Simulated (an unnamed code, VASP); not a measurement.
**Hf2Pd2Se2Br2O3, level by level in two programs**

```xyz
11
Lattice="7.5867 -1.7097 -1.1758 7.5867 1.7097 -1.1758 -2.0245 0.0000 13.0516" Properties=species:S:1:pos:R:3 pbc="T T T"
Hf   14.2165    0.0000   -1.4206
Hf    8.6262    0.0000    2.2691
Pd    1.6873    0.0000    6.2302
Pd    3.3945    0.0000    8.9390
Se   12.2827    0.0000    8.8683
Se   10.7952    0.0000    5.8168
Br    8.8069    0.0000   -0.7891
Br    3.1532    0.0000    3.1608
O     8.2058    0.0000    4.0943
O     5.7021    0.0000    0.0464
O     0.0207    0.0000    2.8206
```

Single points on this cell with VASP 6.6.1 and the unnamed code. Each row is one pair of runs. Alike in all rows: spin: off; k mesh: 4 × 4 × 1; smearing: fermi-dirac, width 0.05 eV; VASP's potentials, cutoff: VASP PAW PBE potentials, release 64 (Hf_pv, Pd, Se, Br, O), 520 eV.

```tsv
level	unnamed code's potentials, cutoff	gap on the k mesh at the Fermi level (eV), VASP	gap on the k mesh at the Fermi level (eV), the unnamed code	least direct gap on the mesh (eV), VASP	least direct gap on the mesh (eV), the unnamed code	pressure (GPa), VASP	pressure (GPa), the unnamed code
B3LYP	unnamed-code PAW, 420 eV	?	2.16	?	2.17	?	0.7
r2SCANh	unnamed-code PAW, 500 eV	1.67	1.67	1.67	1.67	-2.4	-1.9
PBE0	unnamed-code PAW, 420 eV	2.49	2.46	2.51	2.49	-2.3	-1.6
HSE06	unnamed-code PAW, 420 eV	1.77	1.78	1.79	1.80	-2.3	-1.6
r2SCAN0	unnamed-code PAW, 500 eV	2.64	2.61	2.66	2.64	-3.1	-2.4
```

Q: Fill in what VASP gave in row 1.

A: gap on the k mesh at the Fermi level (eV): 2.17; least direct gap on the mesh (eV): 2.18; pressure (GPa): 0.3.

VASP's potentials hold 84 valence electrons a cell and the unnamed code's 152, so a difference there can come from the potentials and not from the codes.

The k mesh is coarse, so the values compare programs but aren't converged. Neither program's run includes spin-orbit coupling.

Wall times: PBE0 single point in the unnamed code, 99 s on 8 threads; HSE06 single point in the unnamed code, 2 min on 8 threads. Between them, the runs used 4 to 8 threads or MPI ranks of various AMD EPYC, Arm Neoverse and Intel Xeon processors. Each time covers all that its run computed. The hosts were shared, and the unnamed code was a development build.
